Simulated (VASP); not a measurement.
# AgBiSeS (P4/mmm) in VASP: relaxation of cell and atoms with LDA

Aim: the relaxation of cell and atoms of AgBiSeS with LDA.

All numbers are computed with VASP 6.6.1; they aren't measurements. Logs are shortened: lines on timing, memory, paths and dates and some standing lists are left out, and cuts for length are marked.

### 1 The cell of the first run

Symmetry: P4/mmm, No. 123, tetragonal system. Conventional cell: a = 3.924 Å, b = 3.924 Å, c = 5.719 Å, α = 90.00°, β = 90.00°, γ = 90.00°. Ag (site symmetry 4/mmm) has 4 Se at 2.77 Å and 2 S at 2.86 Å within 3.7 Å. Bi (site symmetry 4/mmm) has 4 S at 2.77 Å and 2 Se at 2.86 Å within 3.7 Å. Se (site symmetry 4/mmm) has 4 Ag at 2.77 Å and 2 Bi at 2.86 Å within 3.7 Å. S (site symmetry 4/mmm) has 4 Bi at 2.77 Å and 2 Ag at 2.86 Å within 3.7 Å.

### 2 Relaxation of cell and atoms, LDA

INCAR

```
PREC = Accurate
ENCUT = 600
EDIFF = 1E-7
ISMEAR = 0
SIGMA = 0.1
LREAL = False
LASPH = True
NELM = 100
ALGO = Normal
ISIF = 3
LWAVE = False
LCHARG = False
IBRION = 2
NSW = 100
EDIFFG = -0.005
```

KPOINTS

```
Automatic mesh
0
Gamma
  12 12 8
```

POSCAR

```
AgBiSeS
1.0
    3.9240894610      0.0000000000      0.0000000000
    0.0000000000      3.9240894610      0.0000000000
    0.0000000000      0.0000000000      5.7185490909
Ag Bi Se S
1 1 1 1
Direct
    0.0000000000      0.0000000000      0.0000000000
    0.5000000000      0.5000000000      0.5000000000
    0.5000000000      0.5000000000      0.0000000000
    0.0000000000      0.0000000000      0.5000000000
```

Potentials or basis: VASP PAW LDA potentials, release 64 (Ag, Bi_d, Se, S).

On the command line:

```
cat potpaw_LDA.64/Ag/POTCAR potpaw_LDA.64/Bi_d/POTCAR potpaw_LDA.64/Se/POTCAR potpaw_LDA.64/S/POTCAR > POTCAR
mpirun -np 1 vasp_std > vasp.out
```

OUTCAR:

```text
PREC = Accurate
   ENCUT = 600
   EDIFF = 1E-7
   ISMEAR = 0
   LREAL = False
   LASPH = True
   NELM = 100
   ISIF = 3
   IBRION = 2
   NSW = 100
   EDIFFG = -0.005

 ion  position               nearest neighbor table
   1  0.000  0.000  0.000-   3 2.77   3 2.77   3 2.77   3 2.77   4 2.86   4 2.86
   2  0.500  0.500  0.500-   4 2.77   4 2.77   4 2.77   4 2.77   3 2.86   3 2.86
   3  0.500  0.500  0.000-   1 2.77   1 2.77   1 2.77   1 2.77   2 2.86   2 2.86
   4  0.000  0.000  0.500-   2 2.77   2 2.77   2 2.77   2 2.77   1 2.86   1 2.86

  LATTYP: Found a simple tetragonal cell.
 ALAT       =     3.9240894610
 C/A-ratio  =     1.4572932518

  Lattice vectors:

 A1 = (   3.9240894610,   0.0000000000,   0.0000000000)
 A2 = (   0.0000000000,   3.9240894610,   0.0000000000)
 A3 = (   0.0000000000,   0.0000000000,   5.7185490909)

Analysis of symmetry for initial positions (statically):
=====================================================================
 Subroutine PRICEL returns:
 Original cell was already a primitive cell.

 Routine SETGRP: Setting up the symmetry group for a
 simple tetragonal supercell.

 Subroutine GETGRP returns: Found 16 space group operations
 (whereof 16 operations were pure point group operations)
 out of a pool of 16 trial point group operations.

The static configuration has the point symmetry D_4h.

Analysis of symmetry for dynamics (positions and initial velocities):
=====================================================================
 Subroutine PRICEL returns:
 Original cell was already a primitive cell.

 Routine SETGRP: Setting up the symmetry group for a
 simple tetragonal supercell.

 Subroutine GETGRP returns: Found 16 space group operations
 (whereof 16 operations were pure point group operations)
 out of a pool of 16 trial point group operations.

The dynamic configuration has the point symmetry D_4h.

 Subroutine INISYM returns: Found 16 space group operations
 (whereof 16 operations are pure point group operations),
 and found     1 'primitive' translations

----------------------------------------------------------------------------------------

                                     Primitive cell

  volume of cell :      88.0570

  direct lattice vectors                    reciprocal lattice vectors
     3.924089461  0.000000000  0.000000000     0.254836188  0.000000000  0.000000000
     0.000000000  3.924089461  0.000000000     0.000000000  0.254836188  0.000000000
     0.000000000  0.000000000  5.718549091     0.000000000  0.000000000  0.174869531

  length of vectors
     3.924089461  3.924089461  5.718549091     0.254836188  0.254836188  0.174869531

  position of ions in fractional coordinates (direct lattice)
     0.000000000  0.000000000  0.000000000
     0.500000000  0.500000000  0.500000000
     0.500000000  0.500000000  0.000000000
     0.000000000  0.000000000  0.500000000

  ion indices of the primitive-cell ions
   primitive index   ion index
                 1           1
                 2           2
                 3           3
                 4           4

----------------------------------------------------------------------------------------

 KPOINTS: Automatic mesh

Automatic generation of k-mesh.
 Grid dimensions read from file:
 generate k-points for:   12   12    8

 Generating k-lattice:

  Cartesian coordinates                     Fractional coordinates (reciprocal lattice)
     0.021236349  0.000000000  0.000000000     0.083333333  0.000000000  0.000000000
     0.000000000  0.021236349  0.000000000     0.000000000  0.083333333  0.000000000
     0.000000000  0.000000000  0.021858691     0.000000000  0.000000000  0.125000000

  Length of vectors
     0.021236349  0.021236349  0.021858691

  Shift w.r.t. Gamma in fractional coordinates (k-lattice)
     0.000000000  0.000000000  0.000000000

 Subroutine IBZKPT returns following result:
 ===========================================

 Found    140 irreducible k-points:

 Following reciprocal coordinates:
            Coordinates               Weight
  0.000000  0.000000  0.000000      1.000000
  0.083333  0.000000  0.000000      4.000000
  0.166667  0.000000  0.000000      4.000000
  0.250000  0.000000  0.000000      4.000000
  0.333333  0.000000  0.000000      4.000000
  0.416667  0.000000  0.000000      4.000000
[... 16 lines left out ...]
  0.333333  0.333333  0.000000      4.000000
  0.416667  0.333333  0.000000      8.000000
 [... further k-points ...]
   k-points           NKPTS =    140   k-points in BZ     NKDIM =    140   number of bands    NBANDS=     23
   number of dos      NEDOS =    301   number of ions     NIONS =      4
   total plane-waves  NPLWV =  49152
   dimension x,y,z NGX =    32 NGY =   32 NGZ =   48
   dimension x,y,z NGXF=    64 NGYF=   64 NGZF=   96
   ions per type =               1   1   1   1
   NGX,Y,Z   is equivalent  to a cutoff of  13.56, 13.56, 13.95 a.u.
   NGXF,Y,Z  is equivalent  to a cutoff of  27.11, 27.11, 27.91 a.u.
 SYSTEM =  unknown system
   PREC   = accura    normal or accurate (medium, high low for compatibility)
   ISTART =      0    job   : 0-new  1-cont  2-samecut
   ICHARG =      2    charge: 1-file 2-atom 10-const
   ISPIN  =      1    spin polarized calculation?
   LNONCOLLINEAR =      F non collinear calculations
   LSORBIT =      F    spin-orbit coupling
   LASPH  =      T    aspherical Exc in radial PAW
   ENCUT  =  600.0 eV  44.10 Ry    6.64 a.u.   7.84  7.84 11.42*2*pi/ulx,y,z
   NELM   =    100;   NELMIN=  2; NELMDL= -5     # of ELM steps
   EDIFF  = 0.1E-06   stopping-criterion for ELM
   LREAL  =      F    real-space projection
   EDIFFG = -.5E-02   stopping-criterion for IOM
   NSW    =    100    number of steps for IOM
   IBRION =      2    ionic relax: 0-MD 1-quasi-New 2-CG
   NFREE  =      1    steps in history (QN), initial steepest desc. (CG)
   ISIF   =      3    stress and relaxation
   ISYM   =      2    0-nonsym 1-usesym 2-fastsym
   POTIM  = 0.5000    time-step for ionic-motion
   TEBEG  =    0.0;   TEEND  =   0.0 temperature during run
   PSTRESS=    0.0 pullay stress
   NELECT =      38.0000    total number of electrons
   NUPDOWN=      -1.0000    fix difference up-down
   EMIN   =  10.00;   EMAX   =-10.00  energy-range for DOS
   EFERMI =   0.00;   METHOD = LEGACY
   ISMEAR =     0;   SIGMA  =   0.10  broadening in eV -4-tet -1-fermi 0-gaus
   EFERMI_NEDOS =   21; number of points for ismear=-14 and -15
   IALGO  =     38    algorithm
   IMIX   =      4    mixing-type and parameters
     AMIX     =   0.40;   BMIX     =  1.00
     AMIX_MAG =   1.60;   BMIX_MAG =  1.00
  volume/ion in A,a.u.               =      22.01       148.56
  Fermi-wavevector in a.u.,A,eV,Ry     =   1.237129  2.337834 20.823539  1.530487
  Thomas-Fermi vector in A             =   2.371708
   LORBIT       =      0    0 simple, 1 ext, 2 COOP (PROOUT), +10 PAW based schemes
   GGA     = CA    functional components
   LHFCALC =     F    Hartree Fock is set to
   AEXX    =    0.0000 exact exchange contribution
   IVDW    =     0    specifies the selected vdW correction
   LEPSILON=     F    determine dielectric tensor
   LRPA    =     F    only Hartree local field effects (RPA)
 conjugate gradient relaxation of ions
 non-spin polarized calculation
 Gauss-broadening in eV      SIGMA  =   0.10
  energy-cutoff  :      600.00
  volume of cell :       88.06
 maximum number of plane-waves:      2964
 NGX is ok and might be reduce to    32

--------------------------------------- Ionic step        1  -------------------------------------------

 number of electron      38.0000003 magnetization

 Free energy of the ion-electron system (eV)
  ---------------------------------------------------
  ext. energy  EPLUGINS =         0.00000000
  ---------------------------------------------------
  free energy    TOTEN  =       -17.85075253 eV

  energy without entropy =      -17.84661507  energy(sigma->0) =      -17.84868380

------------------------ aborting loop because EDIFF is reached ----------------------------------------

  FORCE on cell =-STRESS in cart. coord.  units (eV):
  Direction    XX          YY          ZZ          XY          YZ          ZX
  --------------------------------------------------------------------------------------
  -------------------------------------------------------------------------------------
  Total        0.0806802      0.0806802      0.0854599      0.0000000     -0.0000000      0.0000000
  in kB        1.4679581      1.4679581      1.5549248      0.0000000     -0.0000000      0.0000000
  external PRESSURE =       1.4969470 kB  Pullay stress =       0.0000000 kB
[... 61 lines left out ...]
  energy  without entropy=      -17.8466154834  energy(sigma->0) =      -17.84870718

--------------------------------------- Ionic step        3  -------------------------------------------

 number of electron      38.0000003 magnetization

 Free energy of the ion-electron system (eV)
  ---------------------------------------------------
  ext. energy  EPLUGINS =         0.00000000
  ---------------------------------------------------
  free energy    TOTEN  =       -17.85082818 eV

  energy without entropy =      -17.84666255  energy(sigma->0) =      -17.84874537

 E-fermi :   6.7596     XC(G=0): -10.7931

 val. band max:        6.7575192422   @ k =   0.5000   0.0000   0.5000
 cond. band min:       6.7613054296   @ k =   0.4167   0.0833   0.5000
 fundamental gap:      0.0037861874
 Fermi energy:         6.7595918267

 k-point     1 :       0.0000    0.0000    0.0000
  band No.  band energies     occupation
      1     -16.8380      2.00000
      2     -16.8149      2.00000
      3     -16.8086      2.00000
      4     -16.7487      2.00000
      5     -16.7487      2.00000
      6      -8.5119      2.00000
[... 613 lines left out ...]
     22      11.0236      0.00000
     23      11.2037      0.00000

 [... further k-points ...]
[... 5 lines left out ...]
  --------------------------------------------------------------------------------------
  -------------------------------------------------------------------------------------
  Total       -0.0069365     -0.0069365      0.0050612      0.0000000      0.0000000     -0.0000000
  in kB       -0.1259767     -0.1259767      0.0919190      0.0000000      0.0000000     -0.0000000
  external PRESSURE =      -0.0533448 kB  Pullay stress =       0.0000000 kB
[... 19 lines left out ...]
  FREE ENERGIE OF THE ION-ELECTRON SYSTEM (eV)
  ---------------------------------------------------
  free  energy   TOTEN  =       -17.8508281825 eV

  energy  without entropy=      -17.8466625515  energy(sigma->0) =      -17.84874537

 reached required accuracy - stopping structural energy minimisation
```

It took 7.6 min on 1 thread of Intel Xeon Platinum 8488C (Sapphire Rapids), shared host; peak memory 0.52 GiB.

What came out:

```
Free energy                           : -17.8508 eV
Relaxed volume                        : 22.05 Å³/atom
Relaxed cell                          : a = 3.926 Å, b = 3.926 Å, c = 5.722 Å, α = 90.00°, β = 90.00°, γ = 90.00°
Space group after relaxing (to 0.1 Å) : P4/mmm (No. 123)
Energy gained by relaxing             : 0.0 meV/atom
Ionic steps                           : 3
Pressure after relaxing               : 0.0 GPa
Band gap on the k mesh                : zero (bands 19 and 20 overlap by 0.48 eV)
```

Final structure:
```cif
data_structure
_symmetry_space_group_name_H-M 'P 1'
_symmetry_Int_Tables_number 1
_cell_length_a 3.9264
_cell_length_b 3.9264
_cell_length_c 5.7222
_cell_angle_alpha 90.000
_cell_angle_beta 90.000
_cell_angle_gamma 90.000
_cell_volume 88.22
loop_
_atom_site_label
_atom_site_type_symbol
_atom_site_fract_x
_atom_site_fract_y
_atom_site_fract_z
_atom_site_occupancy
Ag1 Ag 0.00000 0.00000 0.00000 1
Bi1 Bi 0.50000 0.50000 0.50000 1
Se1 Se 0.50000 0.50000 0.00000 1
S1 S 0.00000 0.00000 0.50000 1
```

Caveat: spin-orbit coupling is left out, which moves the levels of the heavy elements.
